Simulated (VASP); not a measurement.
# CsCl (Pm-3m) in VASP: further runs

CsCl is run at these levels: r2SCAN, HSE06; tasks: relaxation of the atoms, single point.

All numbers are computed with VASP 6.6.1; they aren't measurements. Logs are shortened: lines on timing, memory, paths and dates and some standing lists are left out, and cuts for length are marked.

## (1) The cell of the first run

The structure is cubic, space group Pm-3m (No. 221). The conventional cell has a = 4.055 Å, b = 4.055 Å, c = 4.055 Å, α = 90.00°, β = 90.00°, γ = 90.00°. Cs (site symmetry m-3m) has 8 Cl at 3.51 Å and 6 Cs at 4.06 Å within 4.6 Å. Within 4.6 Å of Cl (site symmetry m-3m) lie 8 Cs at 3.51 Å and 6 Cl at 4.06 Å.

## (2) Relaxation of the atoms, r2SCAN

Input file POSCAR:

```
CsCl
1.0
    4.0554563000      0.0000000000      0.0000000000
    0.0000000000      4.0554563000      0.0000000000
    0.0000000000      0.0000000000      4.0554563000
Cs Cl
1 1
Direct
    0.0000000000      0.0000000000      0.0000000000
    0.5000000000      0.5000000000      0.5000000000
```

Input file INCAR.step1:

```
PREC     = Accurate       # precision mode
ENCUT    = 500            # plane-wave cutoff, eV
ISMEAR   = -1             # smearing method
SIGMA    = 0.02           # smearing width, eV
LREAL    = F              # projectors in reciprocal space
LASPH    = T              # aspherical terms in the spheres
NELM     = 120            # most SCF steps
GGA      = PE             # functional
ALGO     = Normal         # electronic algorithm
EDIFF    = 1E-5           # SCF threshold, eV
LWAVE    = T              # write WAVECAR
LCHARG   = F              # write CHGCAR
GGA_COMPAT= F            
IBRION   = 2              # ionic algorithm
EDIFFG   = -0.01          # ionic threshold
NELMIN   = 4            
NSW      = 100            # ionic steps
```

Input file INCAR.step2:

```
PREC     = Accurate       # precision mode
ENCUT    = 500            # plane-wave cutoff, eV
EDIFF    = 1E-7           # SCF threshold, eV
ISMEAR   = -1             # smearing method
SIGMA    = 0.02           # smearing width, eV
LREAL    = F              # projectors in reciprocal space
LASPH    = T              # aspherical terms in the spheres
NELM     = 120            # most SCF steps
ALGO     = Normal         # electronic algorithm
ISIF     = 2              # what is computed and relaxed
LWAVE    = F              # write WAVECAR
LCHARG   = F              # write CHGCAR
METAGGA  = R2SCAN         # meta-GGA
LMIXTAU  = T            
IBRION   = 2              # ionic algorithm
NSW      = 50             # ionic steps
EDIFFG   = -0.01          # ionic threshold
ISTART   = 1            
GGA_COMPAT= F            
NELMIN   = 4
```

Input file KPOINTS:

```
Automatic mesh
0
Gamma
  8 8 8
```

Potentials or basis: VASP PAW PBE potentials, release 64 (Cs_sv, Cl).

The run is started by

```bash
> cat potpaw_PBE.64/Cs_sv/POTCAR potpaw_PBE.64/Cl/POTCAR > POTCAR
> cp INCAR.step1 INCAR
> mpirun -np 1 vasp_std > vasp.out
> cp INCAR.step2 INCAR
> mpirun -np 1 vasp_std > vasp.out
```

OUTCAR:

```text
PREC = Accurate
   ENCUT = 500
   EDIFF = 1E-7
   ISMEAR = -1
   LREAL = F
   LASPH = T
   NELM = 120
   ISIF = 2
   METAGGA = R2SCAN
   IBRION = 2
   NSW = 50
   EDIFFG = -0.01
   ISTART = 1
   NELMIN = 4

 ion  position               nearest neighbor table
   1  0.000  0.000  0.000-
   2  0.500  0.500  0.500-

  LATTYP: Found a simple cubic cell.
 ALAT       =     4.0554563000

  Lattice vectors:

 A1 = (   4.0554563000,   0.0000000000,   0.0000000000)
 A2 = (   0.0000000000,   4.0554563000,   0.0000000000)
 A3 = (   0.0000000000,   0.0000000000,   4.0554563000)

Analysis of symmetry for initial positions (statically):
=====================================================================
 Subroutine PRICEL returns:
 Original cell was already a primitive cell.

 Routine SETGRP: Setting up the symmetry group for a
 simple cubic supercell.

 Subroutine GETGRP returns: Found 48 space group operations
 (whereof 48 operations were pure point group operations)
 out of a pool of 48 trial point group operations.

The static configuration has the point symmetry O_h .

Analysis of symmetry for dynamics (positions and initial velocities):
=====================================================================
 Subroutine PRICEL returns:
 Original cell was already a primitive cell.

 Routine SETGRP: Setting up the symmetry group for a
 simple cubic supercell.

 Subroutine GETGRP returns: Found 48 space group operations
 (whereof 48 operations were pure point group operations)
 out of a pool of 48 trial point group operations.

The dynamic configuration has the point symmetry O_h .

 Subroutine INISYM returns: Found 48 space group operations
 (whereof 48 operations are pure point group operations),
 and found     1 'primitive' translations

----------------------------------------------------------------------------------------

                                     Primitive cell

  volume of cell :      66.6990

  direct lattice vectors                    reciprocal lattice vectors
     4.055456300  0.000000000  0.000000000     0.246581377  0.000000000  0.000000000
     0.000000000  4.055456300  0.000000000     0.000000000  0.246581377  0.000000000
     0.000000000  0.000000000  4.055456300     0.000000000  0.000000000  0.246581377

  length of vectors
     4.055456300  4.055456300  4.055456300     0.246581377  0.246581377  0.246581377

  position of ions in fractional coordinates (direct lattice)
     0.000000000  0.000000000  0.000000000
     0.500000000  0.500000000  0.500000000

  ion indices of the primitive-cell ions
   primitive index   ion index
                 1           1
                 2           2

----------------------------------------------------------------------------------------

 KPOINTS: Automatic mesh

Automatic generation of k-mesh.
 Grid dimensions read from file:
 generate k-points for:    8    8    8

 Generating k-lattice:

  Cartesian coordinates                     Fractional coordinates (reciprocal lattice)
     0.030822672  0.000000000  0.000000000     0.125000000  0.000000000  0.000000000
     0.000000000  0.030822672  0.000000000     0.000000000  0.125000000  0.000000000
     0.000000000  0.000000000  0.030822672     0.000000000  0.000000000  0.125000000

  Length of vectors
     0.030822672  0.030822672  0.030822672

  Shift w.r.t. Gamma in fractional coordinates (k-lattice)
     0.000000000  0.000000000  0.000000000

 Subroutine IBZKPT returns following result:
 ===========================================

 Found     35 irreducible k-points:

 Following reciprocal coordinates:
            Coordinates               Weight
  0.000000  0.000000  0.000000      1.000000
  0.125000  0.000000  0.000000      6.000000
  0.250000  0.000000  0.000000      6.000000
  0.375000  0.000000  0.000000      6.000000
  0.500000  0.000000  0.000000      3.000000
  0.125000  0.125000  0.000000     12.000000
[... 16 lines left out ...]
  0.375000  0.375000  0.125000     24.000000
  0.500000  0.375000  0.125000     24.000000
 [... further k-points ...]
   k-points           NKPTS =     35   k-points in BZ     NKDIM =     35   number of bands    NBANDS=     12
   number of dos      NEDOS =    301   number of ions     NIONS =      2
   total plane-waves  NPLWV =  27000
   dimension x,y,z NGX =    30 NGY =   30 NGZ =   30
   dimension x,y,z NGXF=    60 NGYF=   60 NGZF=   60
   ions per type =               1   1
   NGX,Y,Z   is equivalent  to a cutoff of  12.30, 12.30, 12.30 a.u.
   NGXF,Y,Z  is equivalent  to a cutoff of  24.60, 24.60, 24.60 a.u.
 SYSTEM =  unknown system
   PREC   = accura    normal or accurate (medium, high low for compatibility)
   ISTART =      1    job   : 0-new  1-cont  2-samecut
   ICHARG =      0    charge: 1-file 2-atom 10-const
   ISPIN  =      1    spin polarized calculation?
   LNONCOLLINEAR =      F non collinear calculations
   LSORBIT =      F    spin-orbit coupling
   LASPH  =      T    aspherical Exc in radial PAW
   ENCUT  =  500.0 eV  36.75 Ry    6.06 a.u.   7.39  7.39  7.39*2*pi/ulx,y,z
   NELM   =    120;   NELMIN=  4; NELMDL=  0     # of ELM steps
   EDIFF  = 0.1E-06   stopping-criterion for ELM
   LREAL  =      F    real-space projection
   EDIFFG = -.1E-01   stopping-criterion for IOM
   NSW    =     50    number of steps for IOM
   IBRION =      2    ionic relax: 0-MD 1-quasi-New 2-CG
   NFREE  =      1    steps in history (QN), initial steepest desc. (CG)
   ISIF   =      2    stress and relaxation
   ISYM   =      2    0-nonsym 1-usesym 2-fastsym
   POTIM  = 0.5000    time-step for ionic-motion
   TEBEG  =    0.0;   TEEND  =   0.0 temperature during run
   PSTRESS=    0.0 pullay stress
   NELECT =      16.0000    total number of electrons
   NUPDOWN=      -1.0000    fix difference up-down
   EMIN   =  10.00;   EMAX   =-10.00  energy-range for DOS
   EFERMI =   0.00;   METHOD = LEGACY
   ISMEAR =    -1;   SIGMA  =   0.02  broadening in eV -4-tet -1-fermi 0-gaus
   EFERMI_NEDOS =   21; number of points for ismear=-14 and -15
   IALGO  =     38    algorithm
   IMIX   =      4    mixing-type and parameters
     AMIX     =   0.40;   BMIX     =  1.00
     AMIX_MAG =   1.60;   BMIX_MAG =  1.00
  volume/ion in A,a.u.               =      33.35       225.05
  Fermi-wavevector in a.u.,A,eV,Ry     =   1.017205  1.922238 14.078026  1.034706
  Thomas-Fermi vector in A             =   2.150592
   LORBIT       =      0    0 simple, 1 ext, 2 COOP (PROOUT), +10 PAW based schemes
   METAGGA = R2SCAN    functional components
   LHFCALC =     F    Hartree Fock is set to
   AEXX    =    0.0000 exact exchange contribution
   IVDW    =     0    specifies the selected vdW correction
   LEPSILON=     F    determine dielectric tensor
   LRPA    =     F    only Hartree local field effects (RPA)
 conjugate gradient relaxation of ions
 non-spin polarized calculation
  energy-cutoff  :      500.00
  volume of cell :       66.70
 maximum number of plane-waves:      1743
 NGX is ok and might be reduce to    30

 number of electron      16.0000008 magnetization

 Free energy of the ion-electron system (eV)
  ---------------------------------------------------
  ext. energy  EPLUGINS =         0.00000000
  ---------------------------------------------------
  free energy    TOTEN  =       -35.50571401 eV

  energy without entropy =      -35.50571401  energy(sigma->0) =      -35.50571401

 E-fermi :  -0.0139     XC(G=0):  -8.9143

 val. band max:       -0.4118507314   @ k =   0.0000   0.0000   0.0000
 cond. band min:       5.4323114421   @ k =   0.0000   0.0000   0.0000
 fundamental gap:      5.8441621734
 Fermi energy:        -0.0138609389

 k-point     1 :       0.0000    0.0000    0.0000
  band No.  band energies     occupation
      1     -20.2454      2.00000
      2     -13.2137      2.00000
      3      -6.3163      2.00000
      4      -6.3163      2.00000
      5      -6.3163      2.00000
      6      -0.4119      2.00000
      7      -0.4119      2.00000
      8      -0.4119      2.00000
      9       5.4323      0.00000
     10       5.4323      0.00000
     11       5.9077      0.00000
     12      10.5045      0.00000

 k-point     2 :       0.1250    0.0000    0.0000
  band No.  band energies     occupation
      1     -20.2299      2.00000
      2     -13.2229      2.00000
      3      -6.4129      2.00000
      4      -6.2917      2.00000
      5      -6.2917      2.00000
      6      -0.6329      2.00000
      7      -0.4521      2.00000
      8      -0.4521      2.00000
      9       5.5461      0.00000
     10       5.8371      0.00000
     11       6.3068      0.00000
     12      10.3675      0.00000

 k-point     3 :       0.2500    0.0000    0.0000
  band No.  band energies     occupation
      1     -20.1919      2.00000
      2     -13.2471      2.00000
      3      -6.6270      2.00000
      4      -6.2311      2.00000
      5      -6.2311      2.00000
      6      -1.1034      2.00000
      7      -0.5523      2.00000
      8      -0.5523      2.00000
      9       5.8676      0.00000
     10       6.8023      0.00000
     11       7.3787      0.00000
     12      10.1387      0.00000

 k-point     4 :       0.3750    0.0000    0.0000
  band No.  band energies     occupation
      1     -20.1533      2.00000
      2     -13.2742      2.00000
      3      -6.8169      2.00000
      4      -6.1681      2.00000
      5      -6.1681      2.00000
      6      -1.5126      2.00000
      7      -0.6566      2.00000
      8      -0.6566      2.00000
      9       6.3029      0.00000
     10       7.7396      0.00000
     11       8.8145      0.00000
     12       9.9764      0.00000

 k-point     5 :       0.5000    0.0000    0.0000
  band No.  band energies     occupation
      1     -20.1370      2.00000
      2     -13.2863      2.00000
      3      -6.8893      2.00000
      4      -6.1413      2.00000
      5      -6.1413      2.00000
      6      -1.6692      2.00000
      7      -0.7010      2.00000
      8      -0.7010      2.00000
      9       6.5517      0.00000
     10       8.1483      0.00000
     11       9.4691      0.00000
     12       9.5986      0.00000
[... 228 lines left out ...]
      1     -20.0951      2.00000
      2     -13.1978      2.00000
      3      -6.9579      2.00000
      4      -6.6669      2.00000
      5      -6.2697      2.00000
      6      -1.1765      2.00000
      7      -0.8945      2.00000
      8      -0.6251      2.00000
      9       7.0635      0.00000
     10       7.5116      0.00000
     11       8.5940      0.00000
     12       8.8714      0.00000

 k-point    22 :       0.5000    0.2500    0.1250
  band No.  band energies     occupation
      1     -20.0806      2.00000
      2     -13.1911      2.00000
      3      -7.0474      2.00000
      4      -6.6990      2.00000
      5      -6.2491      2.00000
      6      -1.2071      2.00000
      7      -0.9730      2.00000
      8      -0.5850      2.00000
      9       7.0982      0.00000
     10       7.3862      0.00000
     11       8.5563      0.00000
     12       8.8498      0.00000

 k-point    23 :       0.3750    0.3750    0.1250
  band No.  band energies     occupation
      1     -20.0628      2.00000
      2     -13.1553      2.00000
      3      -7.0564      2.00000
      4      -6.9616      2.00000
      5      -6.2227      2.00000
      6      -1.1072      2.00000
      7      -0.9107      2.00000
      8      -0.6639      2.00000
      9       6.8934      0.00000
     10       7.0415      0.00000
     11       8.5172      0.00000
     12       8.7948      0.00000

 k-point    24 :       0.5000    0.3750    0.1250
  band No.  band energies     occupation
      1     -20.0493      2.00000
      2     -13.1375      2.00000
      3      -7.1342      2.00000
      4      -7.0400      2.00000
      5      -6.2020      2.00000
      6      -1.0339      2.00000
      7      -0.9956      2.00000
      8      -0.6491      2.00000
      9       6.8127      0.00000
     10       6.8459      0.00000
     11       8.5148      0.00000
     12       8.5216      0.00000

 [... further k-points ...]

------------------------ aborting loop because EDIFF is reached ----------------------------------------

  FORCE on cell =-STRESS in cart. coord.  units (eV):
  Direction    XX          YY          ZZ          XY          YZ          ZX
  --------------------------------------------------------------------------------------
  -------------------------------------------------------------------------------------
  Total        0.5664884      0.5664884      0.5664884     -0.0000000     -0.0000000      0.0000000
  in kB       13.6076271     13.6076271     13.6076271     -0.0000000     -0.0000000      0.0000000
  external PRESSURE =      13.6076271 kB  Pullay stress =       0.0000000 kB

 VOLUME and BASIS-vectors are now :
 -----------------------------------------------------------------------------
  energy-cutoff  :      500.00
  volume of cell :       66.70
      direct lattice vectors                 reciprocal lattice vectors
     4.055456300  0.000000000  0.000000000     0.246581377  0.000000000  0.000000000
     0.000000000  4.055456300  0.000000000     0.000000000  0.246581377  0.000000000
     0.000000000  0.000000000  4.055456300     0.000000000  0.000000000  0.246581377

 POSITION                                       TOTAL-FORCE (eV/Angst)
 -----------------------------------------------------------------------------------
      0.00000      0.00000      0.00000         0.000000      0.000000      0.000000
      2.02773      2.02773      2.02773         0.000000      0.000000      0.000000
 -----------------------------------------------------------------------------------
    total drift:                                0.000000      0.000000     -0.000000

  FREE ENERGIE OF THE ION-ELECTRON SYSTEM (eV)
  ---------------------------------------------------
  free  energy   TOTEN  =       -35.5057140118 eV

  energy  without entropy=      -35.5057140118  energy(sigma->0) =      -35.50571401

 reached required accuracy - stopping structural energy minimisation
```

It took 51 s on 1 thread of AMD EPYC 9R45 (Zen 5), shared host; peak memory 0.15 GiB.

What came out:

| Item | Value |
| --- | --- |
| Free energy | -35.5057 eV |
| Pressure after relaxing | 1.4 GPa |
| Band gap on the k mesh | 5.84 eV |

Final structure:
```
Cs Cl
1.0
     4.05546    0.00000    0.00000
     0.00000    4.05546    0.00000
     0.00000    0.00000    4.05546
Cs Cl
1 1
Direct
  0.00000 0.00000 0.00000
  0.50000 0.50000 0.50000
```

Levels at points of the mesh, in eV from the valence-band top:
| k point | band 4 | band 5 | band 6 | band 7 | band 8 | band 9 | band 10 | band 11 | band 12 |
| --- | --- | --- | --- | --- | --- | --- | --- | --- | --- |
| (0.00, 0.00, 0.00) | -5.90 | -5.90 | 0.00 | 0.00 | 0.00 | 5.84 | 5.84 | 6.32 | 10.92 |
| (0.50, 0.00, 0.00) | -5.73 | -5.73 | -1.26 | -0.29 | -0.29 | 6.96 | 8.56 | 9.88 | 10.01 |
| (0.50, 0.50, 0.00) | -6.80 | -5.63 | -0.44 | -0.44 | -0.09 | 6.61 | 6.69 | 8.69 | 8.69 |
| (0.50, 0.50, 0.50) | -6.51 | -6.51 | -1.23 | -1.23 | -1.23 | 9.41 | 9.41 | 9.41 | 11.63 |

Caveat: the relaxation stopped at its first step, so nothing moved; the PAW data sets were made with another functional, which shifts forces and pressure a little; spin-orbit coupling is left out, which moves the levels of the heavy elements. r2SCAN opens gaps a little over a GGA but as a rule still falls short of measured ones.

## (3) Relaxation of the atoms, r2SCAN

This run uses another cell than the first one, of 34.06 Å³/atom.

Input file POSCAR:

```
CsCl
1.0
    4.0840167900      0.0000000000      0.0000000000
    0.0000000000      4.0840167900      0.0000000000
    0.0000000000      0.0000000000      4.0840167900
Cs Cl
1 1
Direct
    0.0000000000      0.0000000000      0.0000000000
    0.5000000000      0.5000000000      0.5000000000
```

Input file INCAR.step1:

```
PREC = Accurate
ENCUT = 500
ISMEAR = -1
SIGMA = 0.02
LREAL = F
LASPH = T
NELM = 120
GGA = PE
ALGO = Normal
EDIFF = 1E-5
LWAVE = T
LCHARG = F
GGA_COMPAT = F
IBRION = 2
EDIFFG = -0.01
NELMIN = 4
NSW = 100
```

Input file INCAR.step2:

```
PREC = Accurate
ENCUT = 500
EDIFF = 1E-7
ISMEAR = -1
SIGMA = 0.02
LREAL = F
LASPH = T
NELM = 120
ALGO = Normal
ISIF = 2
LWAVE = F
LCHARG = F
METAGGA = R2SCAN
LMIXTAU = T
IBRION = 2
NSW = 50
EDIFFG = -0.01
ISTART = 1
GGA_COMPAT = F
NELMIN = 4
```

KPOINTS is that of step 2.

Potentials or basis: VASP PAW PBE potentials, release 64 (Cs_sv, Cl).

The run is started by

```bash
> cat potpaw_PBE.64/Cs_sv/POTCAR potpaw_PBE.64/Cl/POTCAR > POTCAR
> cp INCAR.step1 INCAR
> mpirun -np 1 vasp_std > vasp.out
> cp INCAR.step2 INCAR
> mpirun -np 1 vasp_std > vasp.out
```

It took 50 s on 1 thread of AMD EPYC 9R45 (Zen 5), shared host; peak memory 0.15 GiB.

The run converged. Its results:

```yaml
Free_energy: -35.5161 eV
Pressure_after_relaxing: 0.9 GPa
Band_gap_on_the_k_mesh: 5.87 eV
```

Final structure:
```cif
data_structure
_symmetry_space_group_name_H-M 'P 1'
_symmetry_Int_Tables_number 1
_cell_length_a 4.0840
_cell_length_b 4.0840
_cell_length_c 4.0840
_cell_angle_alpha 90.000
_cell_angle_beta 90.000
_cell_angle_gamma 90.000
_cell_volume 68.12
loop_
_atom_site_label
_atom_site_type_symbol
_atom_site_fract_x
_atom_site_fract_y
_atom_site_fract_z
_atom_site_occupancy
Cs1 Cs 0.00000 0.00000 0.00000 1
Cl1 Cl 0.50000 0.50000 0.50000 1
```

Levels at points of the mesh, in eV from the valence-band top:
```csv
k point,band 4,band 5,band 6,band 7,band 8,band 9,band 10,band 11,band 12
"(0.00, 0.00, 0.00)",-5.94,-5.94,0.00,0.00,0.00,5.87,5.87,6.21,10.85
"(0.50, 0.00, 0.00)",-5.78,-5.78,-1.21,-0.27,-0.27,6.96,8.45,9.86,9.89
"(0.50, 0.50, 0.00)",-6.79,-5.69,-0.44,-0.44,-0.08,6.59,6.68,8.67,8.67
"(0.50, 0.50, 0.50)",-6.52,-6.52,-1.18,-1.18,-1.18,9.31,9.31,9.31,11.49
```

Caveat: the relaxation stopped at its first step, so nothing moved; the PAW data sets were made with another functional, which shifts forces and pressure a little; spin-orbit coupling is left out, which moves the levels of the heavy elements. A k mesh can miss the band edges.

[end of part 1 of 2]
